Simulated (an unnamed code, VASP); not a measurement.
**Ti3Al4Ni: VASP beside the unnamed code**

File INCAR:

```
SYSTEM = Ti3Al4Ni
PREC = Accurate
ENCUT = 550
EDIFF = 1E-7
ISMEAR = 0
SIGMA = 0.1
LREAL = .FALSE.
LASPH = .TRUE.
NELM = 300
ALGO = All
ISIF = 3
LWAVE = .FALSE.
LCHARG = .FALSE.
GGA = PE
IBRION = 2
NSW = 100
EDIFFG = -0.01
GGA_COMPAT = .FALSE.
NELMIN = 4
ISEARCH = 1
KPAR = 4
```

File KPOINTS:

```
Automatic mesh
0
G
  8 8 8
  0 0 0
```

File POSCAR:

```
Ti3Al4Ni
1.0
   -3.1232664713      3.1232664713      3.1232664713
    3.1232664713     -3.1232664713      3.1232664713
    3.1232664713      3.1232664713     -3.1232664713
Ti Al Ni
3 4 1
Direct
    0.0000000000      0.5000000000      0.5000000000
    0.5000000000      0.5000000000      0.0000000000
    0.5000000000      0.0000000000      0.5000000000
    0.5000000000      0.0000000000      0.0000000000
    0.0000000000      0.0000000000      0.5000000000
    0.5000000000      0.5000000000      0.5000000000
    0.0000000000      0.5000000000      0.0000000000
    0.0000000000      0.0000000000      0.0000000000
```

Input for the unnamed code:

```yaml
crystal:
  lattice:
    - [-3.1232664713, 3.1232664713, 3.1232664713]
    - [3.1232664713, -3.1232664713, 3.1232664713]
    - [3.1232664713, 3.1232664713, -3.1232664713]
  atoms:
    - { symbol: Ti, position: [0.0, 0.5, 0.5] }
    - { symbol: Ti, position: [0.5, 0.5, 0.0] }
    - { symbol: Ti, position: [0.5, 0.0, 0.5] }
    - { symbol: Al, position: [0.5, 0.0, 0.0] }
    - { symbol: Al, position: [0.0, 0.0, 0.5] }
    - { symbol: Al, position: [0.5, 0.5, 0.5] }
    - { symbol: Al, position: [0.0, 0.5, 0.0] }
    - { symbol: Ni, position: [0.0, 0.0, 0.0] }
basis:
  ecutwfc: 420
kpoints:
  mp_grid: { grid: [8, 8, 8] }
hamiltonian:
  xc: pbe
scf:
  occupations: { method: gaussian, width: 0.1 }
output:
  forces: true
  stress: true
  eigenvalues: true
  write_density: true
  write_potential: true
  elf: true
  volumetric_format: npy
relax:
  adjacent_minimum: "off"
  f_tol: 0.01
  max_steps: 80
  cell: { stress_tol: 0.05 }
```

Alike in both runs: task relaxation of cell and atoms; functional PBE; k mesh 8 × 8 × 8; occupations gaussian, width 0.1 eV; no spin polarisation.

|  | VASP | unnamed code |
| --- | --- | --- |
| version | VASP 6.6.1 | unnamed code |
| potentials or method | VASP PAW PBE potentials, release 64 (Ti_sv, Al, Ni) | scalar-relativistic, plane waves, PAW |
| plane-wave cutoff (eV) | 550 | 420 |
| valence electrons in the cell | 58 | 66 |

The unnamed code gave:

```
gap on the k mesh at the Fermi level, each at its own relaxed structure (eV)  : none
relaxed volume (Å³/atom)                                                      : 15.25
relaxed length of the cell vector where the two differ most in proportion (Å) : 5.412
```

Q: Which values does VASP return?

A: gap on the k mesh at the Fermi level, each at its own relaxed structure (eV): none; relaxed volume (Å³/atom): 15.26; relaxed length of the cell vector where the two differ most in proportion (Å): 5.412.

A gap of «none» marks a metal or a gap that the smearing closes. VASP's potentials hold 58 valence electrons a cell and the unnamed code's 66, so a difference there can come from the potentials and not from the codes.

Run times:

- unnamed code: 31 s of wall time on 1 thread of an Arm Neoverse V2, started by `dft run input.yaml --threads 1 --pin off --max-ram 2560MiB --backend cpu --events-out ev --progress --plain --runs-dir out`.

Each time is that of a single run on a shared host, so it is rough. The unnamed code's time covers its whole relaxation, of 3 steps. The unnamed code was a development build. These times show the scale of the cost.
